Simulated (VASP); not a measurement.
# VGa2N2 (P-3m1) in VASP: single point with PBE

Aim: the single point of VGa2N2 with PBE.

Program: VASP 6.6.1. These are calculated values, not measurements. Logs are shortened: lines on timing, memory, paths and dates and some standing lists are left out, and cuts for length are marked.

## Step 1: The cell of the first run

It takes space group P-3m1 (No. 164, trigonal). Conventional cell: a = 2.930 Å, b = 2.930 Å, c = 8.415 Å, α = 90.00°, β = 90.00°, γ = 120.00°. V (site symmetry -3m) has 6 N at 2.06 Å within 2.7 Å. Ga (site symmetry 3m) has 3 N at 2.26 Å and 6 Ga at 2.93 Å within 3.0 Å. N (site symmetry 3m) has 3 V at 2.06 Å and 3 Ga at 2.26 Å within 2.7 Å.

## Step 2: Single point, PBE, collinear spin, ferromagnetic start

The input, INCAR:

```
ALGO     = Normal         # electronic algorithm
EDIFF    = 1E-7           # SCF threshold, eV
ENCUT    = 520            # plane-wave cutoff, eV
GGA      = PE             # functional
ISIF     = 2              # what is computed and relaxed
ISMEAR   = 0              # smearing method
ISPIN    = 2              # spin polarisation
LASPH    = T              # aspherical terms in the spheres
LCHARG   = F              # write CHGCAR
LMAXMIX  = 4              # l up to which the mixer works
LORBIT   = 11             # projections on sites
LREAL    = F              # projectors in reciprocal space
LWAVE    = F              # write WAVECAR
MAGMOM   = 0.72 0 0 0 0   # initial moments
NBANDS   = 36             # bands
NELM     = 150            # most SCF steps
PREC     = Accurate       # precision mode
SIGMA    = 0.1            # smearing width, eV
```

The input, KPOINTS:

```
k-points
0
Gamma
  12 12 4
```

The input, POSCAR:

```
VGa2N2
1.0
    2.9295670932      0.0000000000      0.0000000000
   -1.4647835466      2.5370795248      0.0000000000
    0.0000000000      0.0000000000      8.4154271116
V Ga N
1 2 2
Direct
    0.0000000000      0.0000000000      0.0000000000
    0.3333333333      0.6666666667      0.6821943904
    0.6666666667      0.3333333333      0.3178056096
    0.3333333333      0.6666666667      0.1389325533
    0.6666666667      0.3333333333      0.8610674467
```

Potentials or basis: VASP PAW PBE potentials, release 64 (V_sv, Ga_d, N).

Command:

```sh
> cat potpaw_PBE.64/V_sv/POTCAR potpaw_PBE.64/Ga_d/POTCAR potpaw_PBE.64/N/POTCAR > POTCAR
> mpirun -np 1 vasp_std > vasp.out
```

OUTCAR:

```text
EDIFF = 1E-7
   ENCUT = 520
   GGA = PE
   ISIF = 2
   ISMEAR = 0
   ISPIN = 2
   LASPH = T
   LORBIT = 11
   LREAL = F
   NELM = 150
   PREC = Accurate

 ion  position               nearest neighbor table
   1  0.000  0.000  0.000-   4 2.06   5 2.06   4 2.06   5 2.06   5 2.06   4 2.06
   2  0.333  0.667  0.682-   5 2.26   5 2.26   5 2.26
   3  0.667  0.333  0.318-   4 2.26   4 2.26   4 2.26
   4  0.333  0.667  0.139-   1 2.06   1 2.06   1 2.06   3 2.26   3 2.26   3 2.26
   5  0.667  0.333  0.861-   1 2.06   1 2.06   1 2.06   2 2.26   2 2.26   2 2.26

  LATTYP: Found a hexagonal cell.
 ALAT       =     2.9295670932
 C/A-ratio  =     2.8725838473

  Lattice vectors:

 A1 = (   2.9295670932,   0.0000000000,   0.0000000000)
 A2 = (  -1.4647835466,   2.5370795248,   0.0000000000)
 A3 = (   0.0000000000,   0.0000000000,   8.4154271116)

Analysis of symmetry for initial positions (statically):
=====================================================================
 Subroutine PRICEL returns:
 Original cell was already a primitive cell.

 Routine SETGRP: Setting up the symmetry group for a
 hexagonal supercell.

 Subroutine GETGRP returns: Found 12 space group operations
 (whereof 12 operations were pure point group operations)
 out of a pool of 24 trial point group operations.

The static configuration has the point symmetry D_3d.

Analysis of symmetry for dynamics (positions and initial velocities):
=====================================================================
 Subroutine PRICEL returns:
 Original cell was already a primitive cell.

 Routine SETGRP: Setting up the symmetry group for a
 hexagonal supercell.

 Subroutine GETGRP returns: Found 12 space group operations
 (whereof 12 operations were pure point group operations)
 out of a pool of 24 trial point group operations.

The dynamic configuration has the point symmetry D_3d.

Analysis of structural, dynamic, and magnetic symmetry:
=====================================================================
 Subroutine PRICEL returns:
 Original cell was already a primitive cell.

 Routine SETGRP: Setting up the symmetry group for a
 hexagonal supercell.

 Subroutine GETGRP returns: Found 12 space group operations
 (whereof 12 operations were pure point group operations)
 out of a pool of 24 trial point group operations.

The overall configuration has the point symmetry D_3d.

 Subroutine INISYM returns: Found 12 space group operations
 (whereof 12 operations are pure point group operations),
 and found     1 'primitive' translations

----------------------------------------------------------------------------------------

                                     Primitive cell

  volume of cell :      62.5480

  direct lattice vectors                    reciprocal lattice vectors
     2.929567093  0.000000000  0.000000000     0.341347362  0.197076992  0.000000000
    -1.464783547  2.537079525  0.000000000     0.000000000  0.394153983  0.000000000
     0.000000000  0.000000000  8.415427112     0.000000000  0.000000000  0.118829382

  length of vectors
     2.929567093  2.929567093  8.415427112     0.394153983  0.394153983  0.118829382

  position of ions in fractional coordinates (direct lattice)
     0.000000000  0.000000000  0.000000000
     0.333333333  0.666666667  0.682194390
     0.666666667  0.333333333  0.317805610
     0.333333333  0.666666667  0.138932553
     0.666666667  0.333333333  0.861067447

  ion indices of the primitive-cell ions
   primitive index   ion index
                 1           1
                 2           2
                 3           3
                 4           4
                 5           5

----------------------------------------------------------------------------------------

 KPOINTS: k-points

Automatic generation of k-mesh.
 Grid dimensions read from file:
 generate k-points for:   12   12    4

 Generating k-lattice:

  Cartesian coordinates                     Fractional coordinates (reciprocal lattice)
     0.028445614  0.016423083  0.000000000     0.083333333  0.000000000  0.000000000
     0.000000000  0.032846165  0.000000000     0.000000000  0.083333333  0.000000000
     0.000000000  0.000000000  0.029707345     0.000000000  0.000000000  0.250000000

  Length of vectors
     0.032846165  0.032846165  0.029707345

  Shift w.r.t. Gamma in fractional coordinates (k-lattice)
     0.000000000  0.000000000  0.000000000

 Subroutine IBZKPT returns following result:
 ===========================================

 Found     69 irreducible k-points:

 Following reciprocal coordinates:
            Coordinates               Weight
  0.000000  0.000000  0.000000      1.000000
  0.083333  0.000000  0.000000      6.000000
  0.166667  0.000000  0.000000      6.000000
  0.250000  0.000000  0.000000      6.000000
  0.333333  0.000000  0.000000      6.000000
  0.416667  0.000000  0.000000      6.000000
[... 16 lines left out ...]
  0.166667  0.000000  0.250000      6.000000
  0.000000  0.166667  0.250000      6.000000
 [... further k-points ...]
   k-points           NKPTS =     69   k-points in BZ     NKDIM =     69   number of bands    NBANDS=     36
   number of dos      NEDOS =    301   number of ions     NIONS =      5
   total plane-waves  NPLWV =  36864
   dimension x,y,z NGX =    24 NGY =   24 NGZ =   64
   dimension x,y,z NGXF=    48 NGYF=   48 NGZF=  128
   ions per type =               1   2   2
   NGX,Y,Z   is equivalent  to a cutoff of  13.62, 13.62, 12.64 a.u.
   NGXF,Y,Z  is equivalent  to a cutoff of  27.24, 27.24, 25.29 a.u.
 SYSTEM =  unknown system
   PREC   = accura    normal or accurate (medium, high low for compatibility)
   ISTART =      0    job   : 0-new  1-cont  2-samecut
   ICHARG =      2    charge: 1-file 2-atom 10-const
   ISPIN  =      2    spin polarized calculation?
   LNONCOLLINEAR =      F non collinear calculations
   LSORBIT =      F    spin-orbit coupling
   LASPH  =      T    aspherical Exc in radial PAW
   ENCUT  =  520.0 eV  38.22 Ry    6.18 a.u.   5.45  5.45 15.65*2*pi/ulx,y,z
   NELM   =    150;   NELMIN=  2; NELMDL= -5     # of ELM steps
   EDIFF  = 0.1E-06   stopping-criterion for ELM
   LREAL  =      F    real-space projection
   EDIFFG = 0.1E-05   stopping-criterion for IOM
   NSW    =      0    number of steps for IOM
   IBRION =     -1    ionic relax: 0-MD 1-quasi-New 2-CG
   NFREE  =      0    steps in history (QN), initial steepest desc. (CG)
   ISIF   =      2    stress and relaxation
   ISYM   =      2    0-nonsym 1-usesym 2-fastsym
   POTIM  = 0.5000    time-step for ionic-motion
   TEBEG  =    0.0;   TEEND  =   0.0 temperature during run
   PSTRESS=    0.0 pullay stress
   NELECT =      49.0000    total number of electrons
   NUPDOWN=      -1.0000    fix difference up-down
   EMIN   =  10.00;   EMAX   =-10.00  energy-range for DOS
   EFERMI =   0.00;   METHOD = LEGACY
   ISMEAR =     0;   SIGMA  =   0.10  broadening in eV -4-tet -1-fermi 0-gaus
   EFERMI_NEDOS =   21; number of points for ismear=-14 and -15
   IALGO  =     38    algorithm
   IMIX   =      4    mixing-type and parameters
     AMIX     =   0.40;   BMIX     =  1.00
     AMIX_MAG =   1.60;   BMIX_MAG =  1.00
  volume/ion in A,a.u.               =      12.51        84.42
  Fermi-wavevector in a.u.,A,eV,Ry     =   1.509161  2.851901 30.988187  2.277567
  Thomas-Fermi vector in A             =   2.619520
   LORBIT       =     11    0 simple, 1 ext, 2 COOP (PROOUT), +10 PAW based schemes
   GGA     = PE    functional components
   LHFCALC =     F    Hartree Fock is set to
   AEXX    =    0.0000 exact exchange contribution
   IVDW    =     0    specifies the selected vdW correction
   LEPSILON=     F    determine dielectric tensor
   LRPA    =     F    only Hartree local field effects (RPA)
 spin polarized calculation
 Gauss-broadening in eV      SIGMA  =   0.10
  energy-cutoff  :      520.00
  volume of cell :       62.55
 maximum number of plane-waves:      1724
 NGX is ok and might be reduce to    24

 number of electron      49.0000006 magnetization      -0.0002435

 number of electron      49.0000006 magnetization       0.0000176

 Free energy of the ion-electron system (eV)
  ---------------------------------------------------
  ext. energy  EPLUGINS =         0.00000000
  ---------------------------------------------------
  free energy    TOTEN  =       -32.51224113 eV

  energy without entropy =      -32.49718683  energy(sigma->0) =      -32.50471398

 E-fermi :   7.1899     XC(G=0): -11.8076

 val. band max:        7.1853451096   @ k =   0.0833   0.0000   0.2500
 cond. band min:       7.1998724035   @ k =   0.1667   0.0000   0.2500
 fundamental gap:      0.0145272939
 Fermi energy:         7.1899065073

 spin component 1

 k-point     1 :       0.0000    0.0000    0.0000
  band No.  band energies     occupation
      1     -58.1315      1.00000
      2     -31.8764      1.00000
      3     -31.8636      1.00000
      4     -31.8636      1.00000
      5      -9.6468      1.00000
      6      -8.3989      1.00000
[... 925 lines left out ...]
     35      17.3083      0.00000
     36      18.1437      0.00000

 [... further k-points ...]

 spin component 2

 k-point     1 :       0.0000    0.0000    0.0000
  band No.  band energies     occupation
      1     -58.1315      1.00000
      2     -31.8764      1.00000
      3     -31.8636      1.00000
      4     -31.8636      1.00000
      5      -9.6468      1.00000
      6      -8.3989      1.00000
[... 925 lines left out ...]
     35      17.3083      0.00000
     36      18.1437      0.00000

 [... further k-points ...]

------------------------ aborting loop because EDIFF is reached ----------------------------------------

  FORCE on cell =-STRESS in cart. coord.  units (eV):
  Direction    XX          YY          ZZ          XY          YZ          ZX
  --------------------------------------------------------------------------------------
  -------------------------------------------------------------------------------------
  Total       -0.5324548     -0.5324548      0.6824310      0.0000000      0.0000000     -0.0000000
  in kB      -13.6389096    -13.6389096     17.4805725      0.0000000      0.0000000     -0.0000000
  external PRESSURE =      -3.2657489 kB  Pullay stress =       0.0000000 kB

 VOLUME and BASIS-vectors are now :
 -----------------------------------------------------------------------------
  energy-cutoff  :      520.00
  volume of cell :       62.55
      direct lattice vectors                 reciprocal lattice vectors
     2.929567093  0.000000000  0.000000000     0.341347362  0.197076992  0.000000000
    -1.464783547  2.537079525  0.000000000     0.000000000  0.394153983  0.000000000
     0.000000000  0.000000000  8.415427112     0.000000000  0.000000000  0.118829382

 POSITION                                       TOTAL-FORCE (eV/Angst)
 -----------------------------------------------------------------------------------
      0.00000      0.00000      0.00000         0.000000      0.000000      0.000000
     -0.00000      1.69139      5.74096         0.000000      0.000000     -0.123216
      1.46478      0.84569      2.67447        -0.000000     -0.000000      0.123216
     -0.00000      1.69139      1.16918         0.000000      0.000000      0.057259
      1.46478      0.84569      7.24625        -0.000000     -0.000000     -0.057259
 -----------------------------------------------------------------------------------
    total drift:                                0.000000     -0.000000      0.000000

  FREE ENERGIE OF THE ION-ELECTRON SYSTEM (eV)
  ---------------------------------------------------
  free  energy   TOTEN  =       -32.5122411270 eV

  energy  without entropy=      -32.4971868305  energy(sigma->0) =      -32.50471398

 total charge

# of ion       s       p       d       tot
------------------------------------------
    1        2.259   6.287   3.021  11.567
    2        1.042   0.460  10.012  11.514
    3        1.042   0.460  10.012  11.514
    4        1.268   2.417   0.000   3.685
    5        1.268   2.417   0.000   3.685
--------------------------------------------------
tot          6.878  12.041  23.044  41.964

 magnetization (x)

# of ion       s       p       d       tot
------------------------------------------
    1        0.000   0.000  -0.000   0.000
    2       -0.000  -0.000   0.000  -0.000
    3       -0.000  -0.000   0.000  -0.000
    4       -0.000   0.000   0.000   0.000
    5       -0.000   0.000   0.000   0.000
--------------------------------------------------
tot         -0.000   0.000  -0.000   0.000
```

Run time: 9.7 min. Hardware: 1 thread of AMD EPYC (Zen 3), shared host; peak memory 0.35 GiB.

What came out:

| Quantity | Value |
| --- | --- |
| Free energy | -32.5122 eV |
| Pressure | -0.3 GPa |
| Largest force | 0.123 eV/Å |
| Net moment | 0.00 μB per cell |
| Valence electrons inside the program's atomic spheres | V 11.57; Ga 11.51; N 3.69 |

Forces in eV/Å, atoms in the order of the input:
```
V    0.000  0.000  0.000
Ga   0.000  0.000 -0.123
Ga   0.000  0.000  0.123
N    0.000  0.000  0.057
N    0.000  0.000 -0.057
```

Caveat: the moments typed at the start vanished in this run. With open d or f shells a metallic result of PBE can be an artefact of self-interaction; +U or a hybrid may open a gap.
